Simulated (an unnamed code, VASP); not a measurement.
Two plane-wave programs on InTe4

File INCAR:

```
PREC = Accurate
ENCUT = 520
EDIFF = 1E-7
ISMEAR = 0
SIGMA = 0.1
LREAL = F
LASPH = T
NELM = 100
ALGO = Normal
ISIF = 2
LWAVE = F
LCHARG = F
GGA = PE
NBANDS = 26
```

File KPOINTS:

```
Automatic mesh
0
Gamma
  4 4 4
```

Contents of POSCAR:

```
InTe4
1.0
    5.8493716000      0.0000000000      0.0000000000
    0.0000000000      5.8493716000      0.0000000000
    0.0000000000      0.0000000000      5.8493716000
In Te
1 4
Direct
    0.5000000000      0.5000000000      0.5000000000
    0.5000000000      0.0000000000      0.0000000000
    0.0000000000      0.5000000000      0.0000000000
    0.0000000000      0.0000000000      0.5000000000
    0.0000000000      0.0000000000      0.0000000000
```

Input for the unnamed code:

```yaml
crystal:
  lattice:
    - [5.8493716, 0.0, 0.0]
    - [0.0, 5.8493716, 0.0]
    - [0.0, 0.0, 5.8493716]
  atoms:
    - { symbol: In, position: [0.5, 0.5, 0.5] }
    - { symbol: Te, position: [0.5, 0.0, 0.0] }
    - { symbol: Te, position: [0.0, 0.5, 0.0] }
    - { symbol: Te, position: [0.0, 0.0, 0.5] }
    - { symbol: Te, position: [0.0, 0.0, 0.0] }
basis:
  ecutwfc: 420
kpoints:
  mp_grid: { grid: [4, 4, 4] }
hamiltonian:
  xc: pbe
scf:
  occupations: { method: gaussian, width: 0.1 }
  lower_state_search: "off"
output:
  forces: true
  stress: true
  eigenvalues: true
```

Alike in both runs: task single point; functional PBE; k mesh 4 × 4 × 4; occupations gaussian, width 0.1 eV; no spin polarisation.

|  | VASP | unnamed code |
| --- | --- | --- |
| version | VASP 6.6.1 | unnamed code |
| potentials or method | VASP PAW PBE potentials, release 64 (In_d, Te) | scalar-relativistic, plane waves, PAW |
| plane-wave cutoff (eV) | 520 | 420 |
| valence electrons in the cell | 37 | 77 |

|  | VASP | unnamed code | unnamed code less VASP |
| --- | --- | --- | --- |
| gap on the k mesh at the Fermi level (eV) | none | none | - |
| pressure (GPa) | 0.2 | 0.2 | +0.03 |

A gap of «none» marks a metal or a gap that the smearing closes. The functional is the same, so the differences come from potentials, cutoffs and numerics. VASP's potentials hold 37 valence electrons a cell and the unnamed code's 77, so a difference there can come from the potentials and not from the codes.

Spin-orbit coupling is off throughout.

Cost of the runs:

- unnamed code: 2.9 s of wall time on 1 thread of an Intel Xeon 6975P-C (Granite Rapids), started by `dft run input.yaml --threads 1 --pin off --max-ram 2560MiB --backend cpu --events-out ev --progress --plain --runs-dir out`.

Each time is that of a single run on a host shared with other jobs, which can slow it. A time includes anything else that the run computed. The unnamed code was a development build.
